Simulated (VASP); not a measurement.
# RbMgH2 (P6/mmm) in VASP: notebook, part 2 of 2

VASP 6.6.1.

**3. Relaxation of cell and atoms, PBE**

This run uses another cell than the first one, of 16.00 Å³/atom.

INCAR

```
SYSTEM = RbMgH2
ALGO = Normal ; EDIFF = 1E-7
EDIFFG = -0.04 ; ENCUT = 840
GGA = PE ; GGA_COMPAT = .False.
IBRION = 2 ; ISIF = 3
ISMEAR = 0 ; LASPH = .True.
LCHARG = .False. ; LREAL = .False.
LWAVE = .False. ; NELM = 120
NELMIN = 4 ; NSW = 90
PREC = Accurate ; SIGMA = 0.1
```

KPOINTS

```
k-points
0
Gamma
  6 6 4
  0 0 0
```

POSCAR

```
RbMgH2
1.0
    3.6178603200      0.0000000000      0.0000000000
   -1.8089301600      3.1331589400      0.0000000000
    0.0000000000      0.0000000000      5.6443766300
Rb Mg H
1 1 2
Direct
    0.0000000000      0.0000000000      0.0000000000
    0.0000000000      0.0000000000      0.5000000000
    0.3333333300      0.6666666700      0.0000000000
    0.6666666700      0.3333333300      0.0000000000
```

Potentials or basis: VASP PAW PBE potentials, release 64 (Rb_sv, Mg_sv, H).

Run with:

```console
$ cat potpaw_PBE.64/Rb_sv/POTCAR potpaw_PBE.64/Mg_sv/POTCAR potpaw_PBE.64/H/POTCAR > POTCAR
$ mpirun -np 1 vasp_std > vasp.out
```

OUTCAR:

```text
SYSTEM = RbMgH2
   EDIFF = 1E-7
   EDIFFG = -0.04
   ENCUT = 840
   GGA = PE
   IBRION = 2
   ISIF = 3
   ISMEAR = 0
   LASPH = .True.
   LREAL = .False.
   NELM = 120
   NELMIN = 4
   NSW = 90
   PREC = Accurate

 ion  position               nearest neighbor table
   1  0.000  0.000  0.000-   3 2.09   4 2.09   3 2.09   4 2.09   4 2.09   3 2.09   2 2.82   2 2.82

   2  0.000  0.000  0.500-   1 2.82   1 2.82
   3  0.333  0.667  0.000-   1 2.09   1 2.09   1 2.09
   4  0.667  0.333  0.000-   1 2.09   1 2.09   1 2.09

  LATTYP: Found a hexagonal cell.
 ALAT       =     3.6178603200
 C/A-ratio  =     1.5601422196

  Lattice vectors:

 A1 = (   3.6178603200,   0.0000000000,   0.0000000000)
 A2 = (  -1.8089301600,   3.1331589400,   0.0000000000)
 A3 = (   0.0000000000,   0.0000000000,   5.6443766300)

Analysis of symmetry for initial positions (statically):
=====================================================================
 Subroutine PRICEL returns:
 Original cell was already a primitive cell.

 Routine SETGRP: Setting up the symmetry group for a
 hexagonal supercell.

 Subroutine GETGRP returns: Found 24 space group operations
 (whereof 24 operations were pure point group operations)
 out of a pool of 24 trial point group operations.

The static configuration has the point symmetry D_6h.

Analysis of symmetry for dynamics (positions and initial velocities):
=====================================================================
 Subroutine PRICEL returns:
 Original cell was already a primitive cell.

 Routine SETGRP: Setting up the symmetry group for a
 hexagonal supercell.

 Subroutine GETGRP returns: Found 24 space group operations
 (whereof 24 operations were pure point group operations)
 out of a pool of 24 trial point group operations.

The dynamic configuration has the point symmetry D_6h.

 Subroutine INISYM returns: Found 24 space group operations
 (whereof 24 operations are pure point group operations),
 and found     1 'primitive' translations

----------------------------------------------------------------------------------------

[... 131 lines left out ...]

--------------------------------------- Ionic step        1  -------------------------------------------

 number of electron      20.9999990 magnetization

 Free energy of the ion-electron system (eV)
  ---------------------------------------------------
  ext. energy  EPLUGINS =         0.00000000
  ---------------------------------------------------
  free energy    TOTEN  =        -3.16619397 eV

  energy without entropy =       -3.14750610  energy(sigma->0) =       -3.15685003

------------------------ aborting loop because EDIFF is reached ----------------------------------------

  FORCE on cell =-STRESS in cart. coord.  units (eV):
  Direction    XX          YY          ZZ          XY          YZ          ZX
  --------------------------------------------------------------------------------------
  -------------------------------------------------------------------------------------
  Total        7.1781516      7.1781516      5.1703696      0.0000000      0.0000000      0.0000000
  in kB      179.7516992    179.7516987    129.4738222      0.0000000      0.0000000      0.0000000
  external PRESSURE =     162.9924067 kB  Pullay stress =       0.0000000 kB
[... 25 lines left out ...]
--------------------------------------- Ionic step        2  -------------------------------------------

 number of electron      21.0000013 magnetization

 E-fermi :   0.1705     XC(G=0):  -7.8576

 val. band max:        0.1388575755   @ k =   0.3333   0.0000   0.0000
 cond. band min:       0.1855216168   @ k =   0.3333   0.3333   0.0000
 fundamental gap:      0.0466640414
 Fermi energy:         0.1705067767

 k-point     1 :       0.0000    0.0000    0.0000
  band No.  band energies     occupation
      1     -76.6819      2.00000
      2     -43.5147      2.00000
      3     -43.4205      2.00000
      4     -43.4205      2.00000
      5     -25.6662      2.00000
      6     -10.4214      2.00000
      7      -9.3801      2.00000
      8      -9.3801      2.00000
      9      -4.0599      2.00000
     10      -2.2203      2.00000
     11       1.8113      0.00000
     12       2.4631      0.00000
     13       6.2503      0.00000
     14       6.2503      0.00000
[... 565 lines left out ...]
--------------------------------------- Ionic step        8  -------------------------------------------

 number of electron      21.0000014 magnetization

 Free energy of the ion-electron system (eV)
  ---------------------------------------------------
  ext. energy  EPLUGINS =         0.00000000
  ---------------------------------------------------
  free energy    TOTEN  =        -5.60653502 eV

  energy without entropy =       -5.59620917  energy(sigma->0) =       -5.60137209

 E-fermi :  -1.9304     XC(G=0):  -6.0018

 val. band max:       -1.9567287481   @ k =   0.3333   0.3333   0.2500
 cond. band min:      -1.9010560792   @ k =   0.3333   0.0000   0.0000
 fundamental gap:      0.0556726690
 Fermi energy:        -1.9304256183

 k-point     1 :       0.0000    0.0000    0.0000
  band No.  band energies     occupation
      1     -78.0210      2.00000
      2     -44.8169      2.00000
      3     -44.8078      2.00000
      4     -44.8078      2.00000
      5     -27.3744      2.00000
      6     -11.7541      2.00000
      7     -11.3630      2.00000
      8     -11.3630      2.00000
      9      -4.5745      2.00000
     10      -3.4674      2.00000
     11      -0.7200      0.00000
     12       0.0408      0.00000
     13       3.7932      0.00000
     14       3.9141      0.00000
[... 369 lines left out ...]
  FREE ENERGIE OF THE ION-ELECTRON SYSTEM (eV)
  ---------------------------------------------------
  free  energy   TOTEN  =        -5.6065350170 eV

  energy  without entropy=       -5.5962091665  energy(sigma->0) =       -5.60137209

 reached required accuracy - stopping structural energy minimisation
```

CONTCAR:

```text
RbMgH2
   1.00000000000000
     4.6267661185248867    0.0000000000000000    0.0000000000000000
    -2.3133830592624434    4.0068969880461465    0.0000000000000000
     0.0000000000000000    0.0000000000000000    7.5813050969881930
  Rb              Mg              H
     1     1     2
Direct
     1.0000000000000000    0.0000000000000000    0.0000000000000000
     1.0000000000000000    0.0000000000000000    0.5000000000000000
     0.3333333300000021    0.6666666699999979    0.0000000000000000
     0.6666666699999979    0.3333333300000021    0.0000000000000000

  0.00000000E+00  0.00000000E+00  0.00000000E+00
  0.00000000E+00  0.00000000E+00  0.00000000E+00
  0.00000000E+00  0.00000000E+00  0.00000000E+00
  0.00000000E+00  0.00000000E+00  0.00000000E+00
```

Run time: 7.8 min. Hardware: 1 thread of AMD EPYC 7R43 (Zen 3), shared host; peak memory 0.24 GiB.

What came out:

```yaml
Free_energy: -5.6065 eV
Relaxed_volume: 35.14 Å³/atom
Relaxed_cell: a = 4.627 Å, b = 4.627 Å, c = 7.581 Å, α = 90.00°, β = 90.00°, γ = 120.00°
Space_group_after_relaxing_to_0.1_Å: P6/mmm (No. 191)
Energy_gained_by_relaxing: 610.1 meV/atom
Ionic_steps: 8
Pressure_after_relaxing: -0.2 GPa
Band_gap_on_the_k_mesh: zero (an odd number of electrons rules out a gap without spin polarisation)
```

The path:
| step | energy change (eV) | largest force (eV/Å) | pressure (GPa) | volume (Å³) |
| --- | --- | --- | --- | --- |
| 1 | 0.0000 | 0.0000 | 16.30 | 63.98 |
| 2 | -1.2113 | 0.0000 | 7.67 | 80.25 |
| 3 | -2.1013 | 0.0000 | 3.08 | 107.08 |
| 4 | -1.6993 | 0.0000 | -4.65 | 177.29 |
| 5 | -2.2986 | 0.0000 | 1.19 | 123.33 |
| 6 | -2.3320 | 0.0000 | 0.24 | 133.14 |
| 7 | -2.4005 | 0.0000 | 0.11 | 136.10 |
| 8 | -2.4403 | 0.0000 | -0.15 | 140.55 |

Final structure:
```yaml
crystal:
  lattice:
    - [4.62677, 0.00000, 0.00000]
    - [-2.31338, 4.00690, 0.00000]
    - [0.00000, 0.00000, 7.58131]
  atoms:
    - { symbol: Rb, position: [0.00000, 0.00000, 0.00000] }
    - { symbol: Mg, position: [0.00000, 0.00000, 0.50000] }
    - { symbol: H, position: [0.33333, 0.66667, 0.00000] }
    - { symbol: H, position: [0.66667, 0.33333, 0.00000] }
```

Levels at points of the mesh, in eV from the Fermi level:
| k point | band 8 | band 9 | band 10 | band 11 | band 12 | band 13 |
| --- | --- | --- | --- | --- | --- | --- |
| (0.00, 0.00, 0.00) | -9.43 | -2.64 | -1.54 | 1.21 | 1.97 | 5.72 |
| (0.50, 0.00, 0.00) | -9.48 | -0.82 | -0.51 | -0.20 | 1.48 | 3.51 |
| (0.00, 0.00, 0.50) | -9.43 | -2.42 | -1.81 | 1.21 | 1.97 | 5.67 |
| (0.50, 0.00, 0.50) | -9.48 | -0.66 | -0.46 | -0.24 | 1.15 | 2.86 |

Caveat: the volume moved by over 15 % at a fixed basis, so the end points are rough; an odd number of electrons without spin polarisation forces a metal; a magnetic or distorted state may lie lower.

The gap in the log of VASP goes by the Fermi energy; the results here count the filled bands.